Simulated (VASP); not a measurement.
# Ir12CO in VASP: a series of runs

The runs below take Ir12CO through single point, with PBE+D3(BJ).

Program: VASP 6.6.1. These are calculated values, not measurements. Logs are shortened: lines on timing, memory, paths and dates and some standing lists are left out, and cuts for length are marked.

**1. The cell of the first run**

The cell holds a slab with vacuum, 14 atoms: a = 5.431 Å, b = 5.431 Å, c = 23.390 Å, α = 90.00°, β = 90.00°, γ = 120.00°.

**2. Single point, PBE+D3(BJ)**

Input file INCAR:

```
SYSTEM = Ir12CO
ALGO = Normal ; DIPOL = 0.5 0.5 0.299
EDIFF = 1E-6 ; ENCUT = 520
GGA = PE ; IDIPOL = 3
ISIF = 2 ; ISMEAR = 0
IVDW = 12 ; LASPH = .True.
LCHARG = .False. ; LDIPOL = .True.
LREAL = .False. ; LWAVE = .False.
NBANDS = 72 ; NELM = 80
PREC = Accurate ; SIGMA = 0.1
```

Input file KPOINTS:

```
k-points
0
Gamma
  6 6 1
  0 0 0
```

Input file POSCAR:

```
Ir12CO
1.0
    5.4309029927      0.0000000000      0.0000000000
   -2.7154514963      4.7032999572      0.0000000000
    0.0000000000      0.0000000000     23.3903533333
Ir O C
12 1 1
Direct
    0.3333333333      0.1666666667      0.1710106702
    0.3333333333      0.6666666667      0.1710106702
    0.8333333333      0.1666666667      0.1710106702
    0.8333333333      0.6666666667      0.1710106702
    0.1666666667      0.3333333333      0.2637950696
    0.1666666667      0.8333333333      0.2637950696
    0.6666666667      0.3333333333      0.2637950696
    0.6666666667      0.8333333333      0.2637950696
    0.0000000000      0.0000000000      0.3565723533
    0.0000000000      0.5000000000      0.3565723533
    0.5000000000      0.0000000000      0.3565723533
    0.5000000000      0.5000000000      0.3565723533
    0.0000000000      0.0000000000      0.4848303560
    0.0000000000      0.0000000000      0.5339959237
```

Potentials or basis: VASP PAW PBE potentials, release 64 (Ir, O, C).

Launch:

```bash
$ cat potpaw_PBE.64/Ir/POTCAR potpaw_PBE.64/O/POTCAR potpaw_PBE.64/C/POTCAR > POTCAR
$ mpirun -np 1 vasp_std > vasp.out
```

OUTCAR:

```text
SYSTEM = Ir12CO
   EDIFF = 1E-6
   ENCUT = 520
   GGA = PE
   ISIF = 2
   ISMEAR = 0
   IVDW = 12
   LASPH = .True.
   LREAL = .False.
   NELM = 80
   PREC = Accurate
 IVDW          = 12

 ion  position               nearest neighbor table
   1  0.333  0.167  0.171-   5 2.68   7 2.68   6 2.68   3 2.72   3 2.72   2 2.72   2 2.72   4 2.72
                             4 2.72
   2  0.333  0.667  0.171-   6 2.68   8 2.68   5 2.68   4 2.72   4 2.72   1 2.72   1 2.72   3 2.72
                             3 2.72
   3  0.833  0.167  0.171-   7 2.68   5 2.68   8 2.68   1 2.72   1 2.72   4 2.72   4 2.72   2 2.72
                             2 2.72
   4  0.833  0.667  0.171-   8 2.68   6 2.68   7 2.68   2 2.72   2 2.72   3 2.72   3 2.72   1 2.72
                             1 2.72
   5  0.167  0.333  0.264-  12 2.68   9 2.68  10 2.68   1 2.68   3 2.68   2 2.68   7 2.72   7 2.72
                             6 2.72   6 2.72   8 2.72   8 2.72
   6  0.167  0.833  0.264-  11 2.68  10 2.68   9 2.68   2 2.68   4 2.68   1 2.68   8 2.72   8 2.72
                             5 2.72   5 2.72   7 2.72   7 2.72
   7  0.667  0.333  0.264-  10 2.68  11 2.68  12 2.68   3 2.68   1 2.68   4 2.68   5 2.72   5 2.72
                             8 2.72   8 2.72   6 2.72   6 2.72
   8  0.667  0.833  0.264-   9 2.68  12 2.68  11 2.68   4 2.68   2 2.68   3 2.68   6 2.72   6 2.72
                             7 2.72   7 2.72   5 2.72   5 2.72
   9  0.000  0.000  0.357-   8 2.68   5 2.68   6 2.68  11 2.72  11 2.72  10 2.72  10 2.72  12 2.72
                            12 2.72
  10  0.000  0.500  0.357-   7 2.68   6 2.68   5 2.68  12 2.72  12 2.72   9 2.72   9 2.72  11 2.72
                            11 2.72
  11  0.500  0.000  0.357-   6 2.68   7 2.68   8 2.68   9 2.72   9 2.72  12 2.72  12 2.72  10 2.72
                            10 2.72
  12  0.500  0.500  0.357-   5 2.68   8 2.68   7 2.68  10 2.72  10 2.72  11 2.72  11 2.72   9 2.72
                             9 2.72
  13  0.000  0.000  0.485-  14 1.15
  14  0.000  0.000  0.534-  13 1.15

  LATTYP: Found a hexagonal cell.
 ALAT       =     5.4309029927
 C/A-ratio  =     4.3068994907

  Lattice vectors:

 A1 = (   5.4309029927,   0.0000000000,   0.0000000000)
 A2 = (  -2.7154514963,   4.7032999572,   0.0000000000)
 A3 = (   0.0000000000,   0.0000000000,  23.3903533333)

Analysis of symmetry for initial positions (statically):
=====================================================================
 Subroutine PRICEL returns:
 Original cell was already a primitive cell.

 Routine SETGRP: Setting up the symmetry group for a
 hexagonal supercell.

 Subroutine GETGRP returns: Found  6 space group operations
 (whereof  6 operations were pure point group operations)
 out of a pool of 24 trial point group operations.

The static configuration has the point symmetry C_3v.

Analysis of symmetry for dynamics (positions and initial velocities):
=====================================================================
 Subroutine PRICEL returns:
 Original cell was already a primitive cell.

 Routine SETGRP: Setting up the symmetry group for a
 hexagonal supercell.

 Subroutine GETGRP returns: Found  6 space group operations
 (whereof  6 operations were pure point group operations)
 out of a pool of 24 trial point group operations.

The dynamic configuration has the point symmetry C_3v.

 Subroutine INISYM returns: Found  6 space group operations
 (whereof  6 operations are pure point group operations),
 and found     1 'primitive' translations

----------------------------------------------------------------------------------------

                                     Primitive cell

  volume of cell :     597.4637

  direct lattice vectors                    reciprocal lattice vectors
     5.430902993  0.000000000  0.000000000     0.184131442  0.106308338  0.000000000
    -2.715451496  4.703299957  0.000000000     0.000000000  0.212616675  0.000000000
     0.000000000  0.000000000 23.390353333     0.000000000  0.000000000  0.042752668

  length of vectors
     5.430902993  5.430902993 23.390353333     0.212616675  0.212616675  0.042752668

  position of ions in fractional coordinates (direct lattice)
     0.333333333  0.166666667  0.171010670
     0.333333333  0.666666667  0.171010670
     0.833333333  0.166666667  0.171010670
     0.833333333  0.666666667  0.171010670
     0.166666667  0.333333333  0.263795070
     0.166666667  0.833333333  0.263795070
     0.666666667  0.333333333  0.263795070
     0.666666667  0.833333333  0.263795070
     0.000000000  0.000000000  0.356572353
     0.000000000  0.500000000  0.356572353
     0.500000000  0.000000000  0.356572353
     0.500000000  0.500000000  0.356572353
     0.000000000  0.000000000  0.484830356
     0.000000000  0.000000000  0.533995924

  ion indices of the primitive-cell ions
   primitive index   ion index
                 1           1
                 2           2
                 3           3
                 4           4
                 5           5
                 6           6
                 7           7
                 8           8
                 9           9
                10          10
                11          11
                12          12
                13          13
                14          14

----------------------------------------------------------------------------------------

 KPOINTS: k-points

Automatic generation of k-mesh.
 Grid dimensions read from file:
 generate k-points for:    6    6    1

 Generating k-lattice:

  Cartesian coordinates                     Fractional coordinates (reciprocal lattice)
     0.030688574  0.017718056  0.000000000     0.166666667  0.000000000  0.000000000
     0.000000000  0.035436113  0.000000000     0.000000000  0.166666667  0.000000000
     0.000000000  0.000000000  0.042752668     0.000000000  0.000000000  1.000000000

  Length of vectors
     0.035436113  0.035436113  0.042752668

  Shift w.r.t. Gamma in fractional coordinates (k-lattice)
     0.000000000  0.000000000  0.000000000

 Subroutine IBZKPT returns following result:
 ===========================================

 Found      7 irreducible k-points:

 Following reciprocal coordinates:
            Coordinates               Weight
  0.000000  0.000000  0.000000      1.000000
  0.166667  0.000000  0.000000      6.000000
  0.333333  0.000000  0.000000      6.000000
  0.500000  0.000000  0.000000      3.000000
  0.166667  0.166667  0.000000      6.000000
  0.333333  0.166667  0.000000     12.000000
  0.333333  0.333333  0.000000      2.000000
   k-points           NKPTS =      7   k-points in BZ     NKDIM =      7   number of bands    NBANDS=     72
   number of dos      NEDOS =    301   number of ions     NIONS =     14
   total plane-waves  NPLWV = 288000
   dimension x,y,z NGX =    40 NGY =   40 NGZ =  180
   dimension x,y,z NGXF=    80 NGYF=   80 NGZF=  360
   ions per type =              12   1   1
   NGX,Y,Z   is equivalent  to a cutoff of  12.24, 12.24, 12.79 a.u.
   NGXF,Y,Z  is equivalent  to a cutoff of  24.49, 24.49, 25.59 a.u.
 SYSTEM =  Ir12CO
   PREC   = accura    normal or accurate (medium, high low for compatibility)
   ISTART =      0    job   : 0-new  1-cont  2-samecut
   ICHARG =      2    charge: 1-file 2-atom 10-const
   ISPIN  =      1    spin polarized calculation?
   LNONCOLLINEAR =      F non collinear calculations
   LSORBIT =      F    spin-orbit coupling
   LASPH  =      T    aspherical Exc in radial PAW
   ENCUT  =  520.0 eV  38.22 Ry    6.18 a.u.  10.10 10.10 43.49*2*pi/ulx,y,z
   NELM   =     80;   NELMIN=  2; NELMDL= -5     # of ELM steps
   EDIFF  = 0.1E-05   stopping-criterion for ELM
   LREAL  =      F    real-space projection
   EDIFFG = 0.1E-04   stopping-criterion for IOM
   NSW    =      0    number of steps for IOM
   IBRION =     -1    ionic relax: 0-MD 1-quasi-New 2-CG
   NFREE  =      0    steps in history (QN), initial steepest desc. (CG)
   ISIF   =      2    stress and relaxation
   ISYM   =      2    0-nonsym 1-usesym 2-fastsym
   POTIM  = 0.5000    time-step for ionic-motion
   TEBEG  =    0.0;   TEEND  =   0.0 temperature during run
   PSTRESS=    0.0 pullay stress
   NELECT =     118.0000    total number of electrons
   NUPDOWN=      -1.0000    fix difference up-down
   EMIN   =  10.00;   EMAX   =-10.00  energy-range for DOS
   EFERMI =   0.00;   METHOD = LEGACY
   ISMEAR =     0;   SIGMA  =   0.10  broadening in eV -4-tet -1-fermi 0-gaus
   EFERMI_NEDOS =   21; number of points for ismear=-14 and -15
   IALGO  =     38    algorithm
   IMIX   =      4    mixing-type and parameters
     AMIX     =   0.40;   BMIX     =  1.00
     AMIX_MAG =   1.60;   BMIX_MAG =  1.00
  volume/ion in A,a.u.               =      42.68       287.99
  Fermi-wavevector in a.u.,A,eV,Ry     =   0.953378  1.801623 12.366731  0.908929
  Thomas-Fermi vector in A             =   2.082027
   LORBIT       =      0    0 simple, 1 ext, 2 COOP (PROOUT), +10 PAW based schemes
   GGA     = PE    functional components
   LHFCALC =     F    Hartree Fock is set to
   AEXX    =    0.0000 exact exchange contribution
   IVDW    =    12    specifies the selected vdW correction
   LEPSILON=     F    determine dielectric tensor
   LRPA    =     F    only Hartree local field effects (RPA)
 non-spin polarized calculation
 Gauss-broadening in eV      SIGMA  =   0.10
  energy-cutoff  :      520.00
  volume of cell :      597.46
 maximum number of plane-waves:     16152
   NGX = 21   NGY = 21   NGZ = 87

 dipolmoment           0.000000      0.000000      0.213970 electrons x Angstroem

 number of electron     118.0000006 magnetization

 dipolmoment           0.000000      0.000000     -0.022826 electrons x Angstroem

 Free energy of the ion-electron system (eV)
  ---------------------------------------------------
  ext. energy  EPLUGINS =         0.00000000
  ---------------------------------------------------
  free energy    TOTEN  =      -113.56363011 eV

  energy without entropy =     -113.48430237  energy(sigma->0) =     -113.52396624

 E-fermi :  -0.5082     XC(G=0):  -5.3440

 val. band max:       -0.5507147363   @ k =   0.3333   0.3333   0.0000
 cond. band min:      -0.4472031199   @ k =   0.3333   0.0000   0.0000
 fundamental gap:      0.1035116165
 Fermi energy:        -0.5082355964

 k-point     1 :       0.0000    0.0000    0.0000
  band No.  band energies     occupation
      1     -24.8489      2.00000
      2     -10.7747      2.00000
      3      -9.9112      2.00000
      4      -8.6274      2.00000
      5      -8.3296      2.00000
      6      -8.0840      2.00000
[... 63 lines left out ...]
     70       1.1123      0.00000
     71       1.1123      0.00000

 k-point     2 :       0.1667    0.0000    0.0000
  band No.  band energies     occupation
      1     -24.8488      2.00000
      2     -10.5102      2.00000
      3      -9.9055      2.00000
      4      -8.3608      2.00000
      5      -8.0697      2.00000
      6      -8.0535      2.00000
[... 362 lines left out ...]
 k-point     7 :       0.3333    0.3333    0.0000
  band No.  band energies     occupation
      1     -24.8486      2.00000
      2      -9.9116      2.00000
      3      -8.2224      2.00000
      4      -8.2202      2.00000
      5      -8.2190      2.00000
      6      -7.3864      2.00000
[... 63 lines left out ...]
     70      -0.0460      0.00000
     71      -0.0250      0.00000
 [bands above 71 left out]

------------------------ aborting loop because EDIFF is reached ----------------------------------------

 vacuum level on the upper side and lower side of the slab       (xc-potential included)        -0.084         0.074

 Edisp (eV)   -6.00663

 E8    (eV) :    -2.8993

  FORCE on cell =-STRESS in cart. coord.  units (eV):
  Direction    XX          YY          ZZ          XY          YZ          ZX
  --------------------------------------------------------------------------------------
  -------------------------------------------------------------------------------------
  Total     -10.94433   -10.94433     0.16747    -0.00000     0.00000     0.00000
  in kB     -29.34865   -29.34865     0.44909    -0.00000     0.00000     0.00000
  external pressure =      -19.42 kB  Pullay stress =        0.00 kB

 VOLUME and BASIS-vectors are now :
 -----------------------------------------------------------------------------
  energy-cutoff  :      520.00
  volume of cell :      597.46
      direct lattice vectors                 reciprocal lattice vectors
     5.430902993  0.000000000  0.000000000     0.184131442  0.106308338  0.000000000
    -2.715451496  4.703299957  0.000000000     0.000000000  0.212616675  0.000000000
     0.000000000  0.000000000 23.390353333     0.000000000  0.000000000  0.042752668

 POSITION                                       TOTAL-FORCE (eV/Angst)
 -----------------------------------------------------------------------------------
      1.35773      0.78388      4.00000        -0.000162     -0.000094     -0.034986
     -0.00000      3.13553      4.00000        -0.000000     -0.000000     -0.032163
      4.07318      0.78388      4.00000         0.000162     -0.000094     -0.034986
      2.71545      3.13553      4.00000         0.000000      0.000187     -0.034986
      0.00000      1.56777      6.17026         0.000000      0.010306     -0.022112
     -1.35773      3.91942      6.17026         0.008925     -0.005153     -0.022112
      2.71545      1.56777      6.17026        -0.000000     -0.000000      0.009400
      1.35773      3.91942      6.17026        -0.008925     -0.005153     -0.022112
      0.00000      0.00000      8.34035        -0.000000     -0.000000     -0.032129
     -1.35773      2.35165      8.34035        -0.013497     -0.007793      0.029411
      2.71545      0.00000      8.34035         0.000000      0.015585      0.029411
      1.35773      2.35165      8.34035         0.013497     -0.007793      0.029411
      0.00000      0.00000     11.34035        -0.000000     -0.000000      0.810070
      0.00000      0.00000     12.49035        -0.000000     -0.000000     -0.672118
 -----------------------------------------------------------------------------------
    total drift:                                0.000000     -0.000000      0.000179

  FREE ENERGIE OF THE ION-ELECTRON SYSTEM (eV)
  ---------------------------------------------------
  free  energy   TOTEN  =      -119.5702569378 eV

  energy  without entropy=     -119.4909291966  energy(sigma->0) =     -119.53059307

 vacuum level on the upper side and lower side of the slab         4.668         4.829
```

It took 8.7 min on 1 thread of Intel Xeon 6975P-C (Granite Rapids), shared host; peak memory 0.76 GiB.

What came out:

```
Free energy                : -119.5703 eV
Largest force              : 0.810 eV/Å
Band gap on the k mesh     : zero (bands 59 and 60 overlap by 1.17 eV)
Dispersion energy per atom : -0.429 eV
```

Forces in eV/Å, atoms in the order of the input:
```
Ir   0.000  0.000 -0.035
Ir   0.000  0.000 -0.032
Ir   0.000  0.000 -0.035
Ir   0.000  0.000 -0.035
Ir   0.000  0.010 -0.022
Ir   0.009 -0.005 -0.022
Ir   0.000  0.000  0.009
Ir  -0.009 -0.005 -0.022
Ir   0.000  0.000 -0.032
Ir  -0.013 -0.008  0.029
Ir   0.000  0.016  0.029
Ir   0.013 -0.008  0.029
O    0.000  0.000  0.810
C    0.000  0.000 -0.672
```

Caveat: spin-orbit coupling is left out, which moves the levels of the heavy elements.

(Continued in part 2 of 2.)

The gap in the log of VASP goes by the Fermi energy; the results here count the filled bands.